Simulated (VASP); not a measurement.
# MnSi (P2_13) in VASP: single point with PBE

Aim: the single point of MnSi with PBE.

Everything below comes from runs of VASP 6.6.1. Logs are shortened: lines on timing, memory, paths and dates and some standing lists are left out, and cuts for length are marked.

**1. The cell of the first run**

The structure is cubic, space group P2_13 (No. 198). Conventional cell: a = 4.518 Å, b = 4.518 Å, c = 4.518 Å, α = 90.00°, β = 90.00°, γ = 90.00°. Mn (site symmetry 3) has 7 Si at 2.28 to 2.53 Å and 6 Mn at 2.77 Å within 3.0 Å. Within 3.0 Å of Si (site symmetry 3) lie 7 Mn at 2.28 to 2.53 Å and 6 Si at 2.79 Å.

**2. Single point, PBE, collinear spin, ferromagnetic start**

File POSCAR:

```
MnSi
1.0
    4.5175781726      0.0000000000      0.0000000000
    0.0000000000      4.5175781726      0.0000000000
    0.0000000000      0.0000000000      4.5175781726
Mn Si
4 4
Direct
    0.1364403843      0.1364403843      0.1364403843
    0.3635596157      0.8635596157      0.6364403843
    0.6364403843      0.3635596157      0.8635596157
    0.8635596157      0.6364403843      0.3635596157
    0.8452910460      0.8452910460      0.8452910460
    0.6547089540      0.1547089540      0.3452910460
    0.3452910460      0.6547089540      0.1547089540
    0.1547089540      0.3452910460      0.6547089540
```

File INCAR.step1:

```
PREC = Accurate
ENCUT = 520
EDIFF = 1E-6
ISMEAR = 0
SIGMA = 0.1
LREAL = False
LASPH = True
NELM = 150
ALGO = Normal
ISIF = 2
LWAVE = False
LCHARG = True
ISPIN = 2
MAGMOM = 1.09 1.09 1.09 1.09 0 0 0 0
LMAXMIX = 4
GGA = PE
NBANDS = 48
KPAR = 4
```

File KPOINTS.step1:

```
regular mesh
0
Gamma
  8 8 8
```

File INCAR.step2:

```
PREC = Accurate
ENCUT = 520
EDIFF = 1E-6
ISMEAR = -5
SIGMA = 0.1
LREAL = False
LASPH = True
NELM = 150
ALGO = Normal
ISIF = 2
LWAVE = False
LCHARG = False
ISPIN = 2
MAGMOM = 1.09 1.09 1.09 1.09 0 0 0 0
LORBIT = 10
LMAXMIX = 4
GGA = PE
NBANDS = 48
NEDOS = 1001
ICHARG = 11
KPAR = 4
```

File KPOINTS.step2:

```
regular mesh
0
Gamma
  12 12 12
```

Potentials or basis: VASP PAW PBE potentials, release 64 (Mn_pv, Si).

Started as:

```console
cat potpaw_PBE.64/Mn_pv/POTCAR potpaw_PBE.64/Si/POTCAR > POTCAR
cp INCAR.step1 INCAR
cp KPOINTS.step1 KPOINTS
mpirun -np 4 vasp_std > vasp.out
cp INCAR.step2 INCAR
cp KPOINTS.step2 KPOINTS
mpirun -np 4 vasp_std > vasp.out
```

OUTCAR:

```text
PREC = Accurate
   ENCUT = 520
   EDIFF = 1E-6
   ISMEAR = -5
   LREAL = False
   LASPH = True
   NELM = 150
   ISIF = 2
   ISPIN = 2
   LORBIT = 10
   GGA = PE
   ICHARG = 11

 ion  position               nearest neighbor table
   1  0.136  0.136  0.136-   5 2.28   6 2.37   7 2.37   8 2.37   7 2.53   8 2.53   6 2.53   3 2.77
                             4 2.77   2 2.77   2 2.77   4 2.77   3 2.77
   2  0.364  0.864  0.636-   6 2.28   5 2.37   7 2.37   8 2.37   7 2.53   8 2.53   5 2.53   1 2.77
                             1 2.77   3 2.77   3 2.77   4 2.77   4 2.77
   3  0.636  0.364  0.864-   7 2.28   6 2.37   5 2.37   8 2.37   8 2.53   6 2.53   5 2.53   1 2.77
                             4 2.77   2 2.77   2 2.77   4 2.77   1 2.77
   4  0.864  0.636  0.364-   8 2.28   6 2.37   7 2.37   5 2.37   6 2.53   5 2.53   7 2.53   1 2.77
                             3 2.77   2 2.77   1 2.77   2 2.77   3 2.77
   5  0.845  0.845  0.845-   1 2.28   2 2.37   3 2.37   4 2.37   3 2.53   4 2.53   2 2.53   6 2.79
                             6 2.79   8 2.79   7 2.79   8 2.79   7 2.79
   6  0.655  0.155  0.345-   2 2.28   1 2.37   3 2.37   4 2.37   3 2.53   4 2.53   1 2.53   5 2.79
                             5 2.79   8 2.79   7 2.79   7 2.79   8 2.79
   7  0.345  0.655  0.155-   3 2.28   2 2.37   1 2.37   4 2.37   4 2.53   2 2.53   1 2.53   8 2.79
                             8 2.79   5 2.79   6 2.79   6 2.79   5 2.79
   8  0.155  0.345  0.655-   4 2.28   2 2.37   3 2.37   1 2.37   2 2.53   1 2.53   3 2.53   7 2.79
                             7 2.79   5 2.79   5 2.79   6 2.79   6 2.79

  LATTYP: Found a simple cubic cell.
 ALAT       =     4.5175781726

  Lattice vectors:

 A1 = (   4.5175781726,   0.0000000000,   0.0000000000)
 A2 = (   0.0000000000,   4.5175781726,   0.0000000000)
 A3 = (   0.0000000000,   0.0000000000,   4.5175781726)

Analysis of symmetry for initial positions (statically):
=====================================================================
 Subroutine PRICEL returns:
 Original cell was already a primitive cell.

 Routine SETGRP: Setting up the symmetry group for a
 simple cubic supercell.

 Subroutine GETGRP returns: Found 12 space group operations
 (whereof  3 operations were pure point group operations)
 out of a pool of 48 trial point group operations.

The static configuration has the point symmetry C_3 .
 The point group associated with its full space group is T   .

Analysis of symmetry for dynamics (positions and initial velocities):
=====================================================================
 Subroutine PRICEL returns:
 Original cell was already a primitive cell.

 Routine SETGRP: Setting up the symmetry group for a
 simple cubic supercell.

 Subroutine GETGRP returns: Found 12 space group operations
 (whereof  3 operations were pure point group operations)
 out of a pool of 48 trial point group operations.

The dynamic configuration has the point symmetry C_3 .
 The point group associated with its full space group is T   .

Analysis of structural, dynamic, and magnetic symmetry:
=====================================================================
 Subroutine PRICEL returns:
 Original cell was already a primitive cell.

 Routine SETGRP: Setting up the symmetry group for a
 simple cubic supercell.

 Subroutine GETGRP returns: Found 12 space group operations
 (whereof  3 operations were pure point group operations)
 out of a pool of 48 trial point group operations.

The overall configuration has the point symmetry C_3 .
 The point group associated with its full space group is T   .

 Subroutine INISYM returns: Found 12 space group operations
 (whereof  3 operations are pure point group operations),
 and found     1 'primitive' translations

----------------------------------------------------------------------------------------

                                     Primitive cell

  volume of cell :      92.1971

  direct lattice vectors                    reciprocal lattice vectors
     4.517578173  0.000000000  0.000000000     0.221357542  0.000000000  0.000000000
     0.000000000  4.517578173  0.000000000     0.000000000  0.221357542  0.000000000
     0.000000000  0.000000000  4.517578173     0.000000000  0.000000000  0.221357542

  length of vectors
     4.517578173  4.517578173  4.517578173     0.221357542  0.221357542  0.221357542

  position of ions in fractional coordinates (direct lattice)
     0.136440384  0.136440384  0.136440384
[... 84 lines left out ...]
   ISTART =      0    job   : 0-new  1-cont  2-samecut
   ICHARG =     11    charge: 1-file 2-atom 10-const
   ISPIN  =      2    spin polarized calculation?
   LNONCOLLINEAR =      F non collinear calculations
   LSORBIT =      F    spin-orbit coupling
   LASPH  =      T    aspherical Exc in radial PAW
   ENCUT  =  520.0 eV  38.22 Ry    6.18 a.u.   8.40  8.40  8.40*2*pi/ulx,y,z
   NELM   =    150;   NELMIN=  2; NELMDL=  0     # of ELM steps
   EDIFF  = 0.1E-05   stopping-criterion for ELM
   LREAL  =      F    real-space projection
   EDIFFG = 0.1E-04   stopping-criterion for IOM
   NSW    =      0    number of steps for IOM
   IBRION =     -1    ionic relax: 0-MD 1-quasi-New 2-CG
   NFREE  =      0    steps in history (QN), initial steepest desc. (CG)
   ISIF   =      2    stress and relaxation
   ISYM   =      2    0-nonsym 1-usesym 2-fastsym
   POTIM  = 0.5000    time-step for ionic-motion
   TEBEG  =    0.0;   TEEND  =   0.0 temperature during run
   PSTRESS=    0.0 pullay stress
   NELECT =      68.0000    total number of electrons
   NUPDOWN=      -1.0000    fix difference up-down
   EMIN   =  10.00;   EMAX   =-10.00  energy-range for DOS
   EFERMI =   0.00;   METHOD = LEGACY
   ISMEAR =    -5;   SIGMA  =   0.10  broadening in eV -4-tet -1-fermi 0-gaus
   EFERMI_NEDOS =   21; number of points for ismear=-14 and -15
   IALGO  =     38    algorithm
   IMIX   =      4    mixing-type and parameters
     AMIX     =   0.40;   BMIX     =  1.00
     AMIX_MAG =   1.60;   BMIX_MAG =  1.00
  volume/ion in A,a.u.               =      11.52        77.77
  Fermi-wavevector in a.u.,A,eV,Ry     =   1.479127  2.795145 29.767052  2.187817
  Thomas-Fermi vector in A             =   2.593323
   LORBIT       =     10    0 simple, 1 ext, 2 COOP (PROOUT), +10 PAW based schemes
   GGA     = PE    functional components
   LHFCALC =     F    Hartree Fock is set to
   AEXX    =    0.0000 exact exchange contribution
   IVDW    =     0    specifies the selected vdW correction
   LEPSILON=     F    determine dielectric tensor
   LRPA    =     F    only Hartree local field effects (RPA)
 spin polarized calculation
 Fermi weights with tetrahedron method with Bloechl corrections
  energy-cutoff  :      520.00
  volume of cell :       92.20
 maximum number of plane-waves:      2517
 NGX is ok and might be reduce to    36

 number of electron      68.0000035 magnetization       3.9205544

 Free energy of the ion-electron system (eV)
  ---------------------------------------------------
  ext. energy  EPLUGINS =         0.00000000
  ---------------------------------------------------
  free energy    TOTEN  =       -61.42895416 eV

  energy without entropy =      -61.42895416  energy(sigma->0) =      -61.42895416

 E-fermi :  11.1375     XC(G=0): -12.8224

 val. band max:       11.2014700105   @ k =   0.5000   0.5000   0.5000
 cond. band min:      11.1176386260   @ k =   0.5000   0.4167   0.2500
 fundamental gap:     -0.0838313845
 Fermi energy:        11.1374924654

 spin component 1

 k-point     1 :       0.0000    0.0000    0.0000
  band No.  band energies     occupation
      1     -37.2616      1.00000
      2     -37.2616      1.00000
      3     -37.2616      1.00000
      4     -37.1879      1.00000
      5     -37.1879      1.00000
      6     -37.1834      1.00000
[... 1165 lines left out ...]
     45      15.4208      0.00000
     46      15.6654      0.00000

 [... further k-points ...]

 spin component 2

 k-point     1 :       0.0000    0.0000    0.0000
  band No.  band energies     occupation
      1     -36.2635      1.00000
      2     -36.2635      1.00000
      3     -36.2635      1.00000
      4     -36.1766      1.00000
      5     -36.0463      1.00000
      6     -36.0463      1.00000
[... 1165 lines left out ...]
     45      15.8818      0.00000
     46      16.0144      0.00000

 [... further k-points ...]

 [bands above 46 left out]

------------------------ aborting loop because EDIFF is reached ----------------------------------------

  FORCE on cell =-STRESS in cart. coord.  units (eV):
  Direction    XX          YY          ZZ          XY          YZ          ZX
  --------------------------------------------------------------------------------------
  -------------------------------------------------------------------------------------
  Total        0.0390366      0.0390366      0.0390366     -0.0000000      0.0000000      0.0000000
  in kB        0.6783690      0.6783690      0.6783690     -0.0000000      0.0000000      0.0000000
  external PRESSURE =       0.6783690 kB  Pullay stress =       0.0000000 kB

 VOLUME and BASIS-vectors are now :
 -----------------------------------------------------------------------------
  energy-cutoff  :      520.00
  volume of cell :       92.20
      direct lattice vectors                 reciprocal lattice vectors
     4.517578173  0.000000000  0.000000000     0.221357542  0.000000000  0.000000000
     0.000000000  4.517578173  0.000000000     0.000000000  0.221357542  0.000000000
     0.000000000  0.000000000  4.517578173     0.000000000  0.000000000  0.221357542

 POSITION                                       TOTAL-FORCE (eV/Angst)
 -----------------------------------------------------------------------------------
      0.61638      0.61638      0.61638         0.008062      0.008062      0.008062
      1.64241      3.90120      2.87517        -0.008062     -0.008062      0.008062
      2.87517      1.64241      3.90120         0.008062     -0.008062     -0.008062
      3.90120      2.87517      1.64241        -0.008062      0.008062     -0.008062
      3.81867      3.81867      3.81867        -0.008227     -0.008227     -0.008227
      2.95770      0.69891      1.55988         0.008227      0.008227     -0.008227
      1.55988      2.95770      0.69891        -0.008227      0.008227      0.008227
      0.69891      1.55988      2.95770         0.008227     -0.008227      0.008227
 -----------------------------------------------------------------------------------
    total drift:                               -0.000001     -0.000001      0.000000

  FREE ENERGIE OF THE ION-ELECTRON SYSTEM (eV)
  ---------------------------------------------------
  free  energy   TOTEN  =       -61.4289541553 eV

  energy  without entropy=      -61.4289541553  energy(sigma->0) =      -61.42895416

 total charge

# of ion       s       p       d       tot
------------------------------------------
    1        0.334   6.389   5.289  12.012
    2        0.334   6.389   5.289  12.012
    3        0.334   6.389   5.289  12.012
    4        0.334   6.389   5.289  12.012
    5        0.744   0.906   0.000   1.649
    6        0.744   0.906   0.000   1.649
    7        0.744   0.906   0.000   1.649
    8        0.744   0.906   0.000   1.649
--------------------------------------------------
tot          4.310  29.178  21.156  54.644

 magnetization (x)

# of ion       s       p       d       tot
------------------------------------------
    1        0.001   0.008   1.047   1.056
    2        0.001   0.008   1.047   1.056
    3        0.001   0.008   1.047   1.056
    4        0.001   0.008   1.047   1.056
    5       -0.013  -0.035   0.000  -0.047
    6       -0.013  -0.035   0.000  -0.047
    7       -0.013  -0.035   0.000  -0.047
    8       -0.013  -0.035   0.000  -0.047
--------------------------------------------------
tot         -0.048  -0.108   4.189   4.034
```

Wall time 6.5 min (4 MPI ranks of Oxide Virtual Turin-like, shared host); peak memory 0.71 GiB.

What came out:

```
Net moment                                            : 3.92 μB per cell
Site moments                                          : Mn +1.06; Si -0.05 μB
Valence electrons inside the program's atomic spheres : Mn 12.01; Si 1.65
```
